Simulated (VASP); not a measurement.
# HfS2 (P-3m1) in VASP: a series of runs

The runs below take HfS2 through vibrations by perturbation theory, with PBEsol.

Everything below comes from runs of VASP 6.6.1. Logs are shortened: lines on timing, memory, paths and dates and some standing lists are left out, and cuts for length are marked.

### 1 The cell of the first run

Symmetry: P-3m1, No. 164, trigonal system. The conventional cell has a = 3.592 Å, b = 3.592 Å, c = 5.946 Å, α = 90.00°, β = 90.00°, γ = 120.00°. Hf (site symmetry -3m) has 6 S at 2.53 Å within 3.3 Å. S (site symmetry 3m) has 3 Hf at 2.53 Å within 3.3 Å.

### 2 Vibrations by perturbation theory, PBEsol

Input file INCAR:

```
SYSTEM = HfS2
PREC     = Accurate       ! precision mode
ENCUT    = 500            ! plane-wave cutoff, eV
EDIFF    = 1E-8           ! SCF threshold, eV
ISMEAR   = 0              ! smearing method
SIGMA    = 0.01           ! smearing width, eV
LREAL    = .False.        ! projectors in reciprocal space
LASPH    = .True.         ! aspherical terms in the spheres
NELM     = 120            ! most SCF steps
ALGO     = Normal         ! electronic algorithm
ISIF     = 2              ! what is computed and relaxed
LWAVE    = .False.        ! write WAVECAR
LCHARG   = .False.        ! write CHGCAR
GGA      = PS             ! functional
IBRION   = 8              ! ionic algorithm
NSW      = 1              ! ionic steps
LEPSILON = .True.         ! dielectric tensor by DFPT
GGA_COMPAT= .False.
```

Input file KPOINTS:

```
Automatic mesh
0
Gamma
  12 12 6
  0 0 0
```

Input file POSCAR:

```
HfS2
1.0
    3.5924311070      0.0000000000      0.0000000000
   -1.7962155535      3.1111366000      0.0000000000
    0.0000000000      0.0000000000      5.9459213472
Hf S
1 2
Direct
    0.0000000000      0.0000000000      0.0000000000
    0.6666666667      0.3333333333      0.7562194201
    0.3333333333      0.6666666667      0.2437805799
```

Potentials or basis: VASP PAW PBE potentials, release 64 (Hf_pv, S).

The run is started by

```
$ cat potpaw_PBE.64/Hf_pv/POTCAR potpaw_PBE.64/S/POTCAR > POTCAR
$ mpirun -np 1 vasp_std > vasp.out
```

OUTCAR:

```text
SYSTEM = HfS2
   PREC = Accurate
   ENCUT = 500
   EDIFF = 1E-8
   ISMEAR = 0
   LREAL = .False.
   LASPH = .True.
   NELM = 120
   ISIF = 2
   GGA = PS
   IBRION = 8
   NSW = 1
   LEPSILON = .True.

 ion  position               nearest neighbor table
   1  0.000  0.000  0.000-   2 2.53   3 2.53   3 2.53   2 2.53   2 2.53   3 2.53
   2  0.667  0.333  0.756-   1 2.53   1 2.53   1 2.53
   3  0.333  0.667  0.244-   1 2.53   1 2.53   1 2.53

  LATTYP: Found a hexagonal cell.
 ALAT       =     3.5924311070
 C/A-ratio  =     1.6551246691

  Lattice vectors:

 A1 = (   3.5924311070,   0.0000000000,   0.0000000000)
 A2 = (  -1.7962155535,   3.1111366000,   0.0000000000)
 A3 = (   0.0000000000,   0.0000000000,   5.9459213472)

Analysis of symmetry for initial positions (statically):
=====================================================================
 Subroutine PRICEL returns:
 Original cell was already a primitive cell.

 Routine SETGRP: Setting up the symmetry group for a
 hexagonal supercell.

 Subroutine GETGRP returns: Found 12 space group operations
 (whereof 12 operations were pure point group operations)
 out of a pool of 24 trial point group operations.

The static configuration has the point symmetry D_3d.

Analysis of symmetry for dynamics (positions and initial velocities):
=====================================================================
 Subroutine PRICEL returns:
 Original cell was already a primitive cell.

 Routine SETGRP: Setting up the symmetry group for a
 hexagonal supercell.

 Subroutine GETGRP returns: Found 12 space group operations
 (whereof 12 operations were pure point group operations)
 out of a pool of 24 trial point group operations.

The dynamic configuration has the point symmetry D_3d.

 Subroutine INISYM returns: Found 12 space group operations
 (whereof 12 operations are pure point group operations),
 and found     1 'primitive' translations

----------------------------------------------------------------------------------------

                                     Primitive cell

  volume of cell :      66.4549

  direct lattice vectors                    reciprocal lattice vectors
     3.592431107  0.000000000  0.000000000     0.278363028  0.160712969  0.000000000
    -1.796215553  3.111136600  0.000000000     0.000000000  0.321425938  0.000000000
     0.000000000  0.000000000  5.945921347     0.000000000  0.000000000  0.168182514

  length of vectors
     3.592431107  3.592431107  5.945921347     0.321425938  0.321425938  0.168182514

  position of ions in fractional coordinates (direct lattice)
     0.000000000  0.000000000  0.000000000
     0.666666667  0.333333333  0.756219420
     0.333333333  0.666666667  0.243780580

  ion indices of the primitive-cell ions
   primitive index   ion index
                 1           1
                 2           2
                 3           3

----------------------------------------------------------------------------------------

 KPOINTS: Automatic mesh

Automatic generation of k-mesh.
 Grid dimensions read from file:
[... 608 lines left out ...]
     0.00000  0.00000  0.00540           (  0.00000  0.00000  0.00000)

 PIEZOELECTRIC TENSOR FIELD DIRECTION 3  (C/m^2)
 -----------------------------------------------------------------------------
    -0.00034  0.00000  0.00000
     0.00000 -0.00034 -0.00000
     0.00000  0.00000  0.00130

--------------------------------------- Ionic step        4  -------------------------------------------

------------------------ aborting loop because EDIFF is reached ----------------------------------------

[... ionic steps 5 to 5 ...]

--------------------------------------- Ionic step        6  -------------------------------------------

------------------------ aborting loop because EDIFF is reached ----------------------------------------

--------------------------------------- Ionic step        7  -------------------------------------------

------------------------ aborting loop because EDIFF is reached ----------------------------------------

[... ionic steps 8 to 8 ...]

--------------------------------------- Ionic step        9  -------------------------------------------

 Free energy of the ion-electron system (eV)
  ---------------------------------------------------
  ---------------------------------------------------
  free energy    TOTEN  =        -0.12530931 eV

  energy without entropy =       -0.12530931

------------------------ aborting loop because EDIFF is reached ----------------------------------------

 INTERNAL STRAIN TENSOR  FOR ION    2  DIRECTION 3   (eV/Angst):
 -----------------------------------------------------------------------------
    10.17417 -0.00000  0.00000
     0.00000 10.17417  0.00000
    -0.00000  0.00000 17.19400

 MACROSCOPIC STATIC DIELECTRIC TENSOR (including local field effects in DFT)
 ------------------------------------------------------
          10.866099     0.000000     0.000000
           0.000000    10.866099    -0.000000
           0.000000     0.000000     5.305933
 ------------------------------------------------------

 PIEZOELECTRIC TENSOR (including local field effects)  for field in x, y, z        (e  Angst)
          XX          YY          ZZ          XY          YZ          ZX
  --------------------------------------------------------------------------------
  x     0.00000     0.00000     0.00000     0.00000     0.00000     0.00000
  y     0.00000     0.00000     0.00000     0.00000     0.00000     0.00000
  z     0.00000     0.00000     0.00000     0.00000     0.00000     0.00000

 PIEZOELECTRIC TENSOR (including local field effects)  for field in x, y, z        (C/m^2)
          XX          YY          ZZ          XY          YZ          ZX
  --------------------------------------------------------------------------------
  x     0.00000     0.00000     0.00000     0.00000     0.00000     0.00000
  y     0.00000     0.00000     0.00000     0.00000     0.00000     0.00000
  z     0.00000     0.00000     0.00000     0.00000     0.00000     0.00000

 BORN EFFECTIVE CHARGES (including local field effects) (in |e|, cummulative output)
 ---------------------------------------------------------------------------------
 ion    1
    1     6.81421     0.00000     0.00000
    2     0.00000     6.81421    -0.00000
    3    -0.00000     0.00000     1.85300
 ion    2
    1    -3.40710     0.00000    -0.00000
    2     0.00000    -3.40710     0.00000
    3     0.00000     0.00000    -0.92650
 ion    3
    1    -3.40710     0.00000     0.00000
    2     0.00000    -3.40710     0.00000
    3    -0.00000     0.00000    -0.92650

 INTERNAL STRAIN TENSOR FOR ION    3 for displacements in x,y,z  (eV/Angst):
          X           Y           Z          XY          YZ          ZX
  --------------------------------------------------------------------------------
  x     0.00000     0.00000     0.00000     3.74556     0.00000   -10.44436
  y     3.74556    -3.74556     0.00000     0.00000   -11.37207     0.00000
  z   -10.17417   -10.17417   -17.19400     0.00000     0.00000     0.00000

 SECOND DERIVATIVES (NOT SYMMETRIZED)
 ------------------------------------
               1X          1Y          1Z          2X          2Y          2Z          3X          3Y          3Z
  1X    -3.917873    0.000000    0.000000    1.958937    0.000000    0.000000    1.958937    0.000000    0.000000
  1Y     0.000000   -3.917873    0.000000    0.000000    1.958937    0.000000    0.000000    1.958937    0.000000
  1Z     0.000000    0.000000  -16.218554    0.000000   -0.000000    8.109277    0.000000   -0.000000    8.109277
  2X     1.957861    0.000000    0.000000   -4.873846    0.000000    0.000000    2.915984    0.000000    0.000000
  2Y     0.000000    1.957861    0.000000    0.000000   -4.873846    0.000000    0.000000    2.915984   -0.000000
  2Z     0.000000   -0.000000    8.104574    0.000000    0.000000  -10.236345    0.000000    0.000000    2.131771
  3X     1.957861    0.000000    0.000000    2.915984    0.000000    0.000000   -4.873846    0.000000    0.000000
  3Y     0.000000    1.957861    0.000000    0.000000    2.915984   -0.000000    0.000000   -4.873846    0.000000
  3Z     0.000000   -0.000000    8.104574    0.000000    0.000000    2.131771    0.000000    0.000000  -10.236345

 Eigenvectors and eigenvalues of the dynamical matrix
 ----------------------------------------------------

   1 f  =    9.709125 THz    61.004234 2PiTHz  323.861562 cm-1    40.153698 meV
             X         Y         Z           dx          dy          dz
      0.000000  0.000000  0.000000    -0.000000    0.000000    0.000000
      1.796216  1.037046  4.496421    -0.000000    0.000000   -0.707107
     -0.000000  2.074091  1.449500     0.000000   -0.000000    0.707107
[... 43 lines left out ...]
   9 f/i=    0.001172 THz     0.007367 2PiTHz    0.039108 cm-1     0.004849 meV
             X         Y         Z           dx          dy          dz
      0.000000  0.000000  0.000000    -0.000000   -0.000000    0.857647
      1.796216  1.037046  4.496421    -0.000000   -0.000000    0.363622
     -0.000000  2.074091  1.449500    -0.000000   -0.000000    0.363622

--------------------------------------------------------------------------------------------------------

 MACROSCOPIC STATIC DIELECTRIC TENSOR IONIC CONTRIBUTION
 ------------------------------------------------------
          32.277418    -0.000000    -0.000000
          -0.000000    32.277418     0.000000
          -0.000000     0.000000     0.576582
 ------------------------------------------------------

 ELASTIC MODULI CONTR FROM IONIC RELAXATION (kBar)
 Direction    XX          YY          ZZ          XY          YZ          ZX
 --------------------------------------------------------------------------------
 XX        -490.3996   -316.7201   -682.0026      0.0000    263.6586     -0.0000
 YY        -316.7201   -490.3996   -682.0026      0.0000   -263.6586     -0.0000
 ZZ        -682.0026   -682.0026  -1152.5615      0.0000     -0.0000     -0.0000
 XY           0.0000      0.0000      0.0000    -86.8398     -0.0000    242.1497
 YZ         263.6586   -263.6586     -0.0000     -0.0000   -800.5072      0.0000
 ZX          -0.0000     -0.0000     -0.0000    242.1497      0.0000   -675.2263
 --------------------------------------------------------------------------------

 PIEZOELECTRIC TENSOR IONIC CONTR  for field in x, y, z        (C/m^2)
          XX          YY          ZZ          XY          YZ          ZX
  --------------------------------------------------------------------------------
  x     0.00000     0.00000     0.00000     0.00000    -0.00000    -0.00000
  y     0.00000     0.00000     0.00000     0.00000    -0.00000    -0.00000
  z     0.00000     0.00000     0.00000     0.00000     0.00000    -0.00000
```

It took 24 min on 1 thread of Intel Xeon 6975P-C (Granite Rapids), shared host; peak memory 0.96 GiB.

Results:

- Electronic dielectric tensor (diagonal): 10.87, 10.87, 5.31
- Born charges (mean of the diagonal): Hf +5.16; S -2.58 e
- Highest phonon frequency at Γ, LO-TO splitting left out: 324 cm⁻¹

Phonon frequencies in cm⁻¹ (negative: imaginary):
| q point | frequencies |
| --- | --- |
| (0.000, 0.000, 0.000) | 0 0 0 150 150 257 257 306 324 |

Electronic dielectric tensor:
```
10.87  0.00  0.00
 0.00 10.87  0.00
 0.00  0.00  5.31
```

Born effective charge tensors (e):
atom 1, Hf
```
6.81 0.00 0.00
0.00 6.81 0.00
0.00 0.00 1.85
```
atom 2, S
```
-3.41  0.00  0.00
 0.00 -3.41  0.00
 0.00  0.00 -0.93
```
atom 3, S
```
-3.41  0.00  0.00
 0.00 -3.41  0.00
 0.00  0.00 -0.93
```

Caveat: spin-orbit coupling is left out, which moves the levels of the heavy elements.

(Part 1 of 2 ends here.)
